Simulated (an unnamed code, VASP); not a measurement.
**One calculation of In2As3, two programs**

Contents of INCAR:

```
SYSTEM = In2As3
ALGO = Normal ; EDIFF = 1E-6
EDIFFG = -0.04 ; ENCUT = 600
GGA = PE ; IBRION = 2
ISIF = 3 ; ISMEAR = 0
LASPH = .True. ; LCHARG = .False.
LREAL = .False. ; LWAVE = .False.
NELM = 80 ; NSW = 90
PREC = Accurate ; SIGMA = 0.1
```

The input KPOINTS:

```
k-points
0
Gamma
  6 6 4
  0 0 0
```

The input POSCAR:

```
In2As3
1.0
    4.7554901000      0.0000000000      0.0000000000
   -2.3777450500      4.1183752300      0.0000000000
    0.0000000000      0.0000000000      5.7418136400
In As
2 3
Direct
    0.3333333300      0.6666666700      0.1380000000
    0.6666666700      0.3333333300      0.8620000000
    0.0000000000      0.0000000000      0.0000000000
    0.3333333300      0.6666666700      0.6250000000
    0.6666666700      0.3333333300      0.3750000000
```

Input for the unnamed code:

```yaml
crystal:
  lattice:
    - [4.7554901, 0.0, 0.0]
    - [-2.37774505, 4.11837523, 0.0]
    - [0.0, 0.0, 5.74181364]
  atoms:
    - { symbol: In, position: [0.33333333, 0.66666667, 0.138] }
    - { symbol: In, position: [0.66666667, 0.33333333, 0.862] }
    - { symbol: As, position: [0.0, 0.0, 0.0] }
    - { symbol: As, position: [0.33333333, 0.66666667, 0.625] }
    - { symbol: As, position: [0.66666667, 0.33333333, 0.375] }
basis:
  ecutwfc: 420
kpoints:
  mp_grid: { grid: [6, 6, 4] }
hamiltonian:
  xc: pbe
scf:
  occupations: { method: gaussian, width: 0.1 }
  lower_state_search: "off"
output:
  forces: true
  stress: true
  eigenvalues: true
relax:
  adjacent_minimum: "off"
  f_tol: 0.04
  max_steps: 70
  cell: { stress_tol: 0.4 }
```

Change from the starting cell: species swapped into the Ga3Ni2 type (P-3m1, No. 164).

Alike in both runs: task relaxation of cell and atoms; functional PBE; k mesh 6 × 6 × 4; occupations gaussian, width 0.1 eV; no spin polarisation.

|  | VASP | unnamed code |
| --- | --- | --- |
| version | VASP 6.6.1 | unnamed code |
| potentials or method | VASP PAW PBE potentials, release 64 (In_d, As), cutoff 600 eV | scalar-relativistic, plane waves, PAW |
| valence electrons in the cell | 41 | 71 |

|  | VASP | unnamed code | unnamed code less VASP |
| --- | --- | --- | --- |
| gap on the k mesh at the Fermi level, each at its own relaxed structure (eV) | none | none | - |
| relaxed volume (Å³/atom) | 28.38 | 28.46 | +0.083 |
| relaxed length of the cell vector where the two differ most in proportion (Å) | 8.112 | 8.143 | +0.0316 |

A gap of «none» marks a metal or a gap that the smearing closes. VASP's potentials hold 41 valence electrons a cell and the unnamed code's 71, so a difference there can come from the potentials and not from the codes.

Noted on VASP's run: the volume moved by over 15 %.

Run times:

- unnamed code: 95 s of wall time on 1 thread of an Intel Xeon 6975P-C (Granite Rapids), started by `dft run input.yaml --threads 1 --pin off --max-ram 2560MiB --backend cpu --events-out ev --progress --plain --runs-dir out`.

Each run was timed once on a shared host, so it is rough. The unnamed code's time covers its whole relaxation, of 16 steps. The unnamed code was a development build.
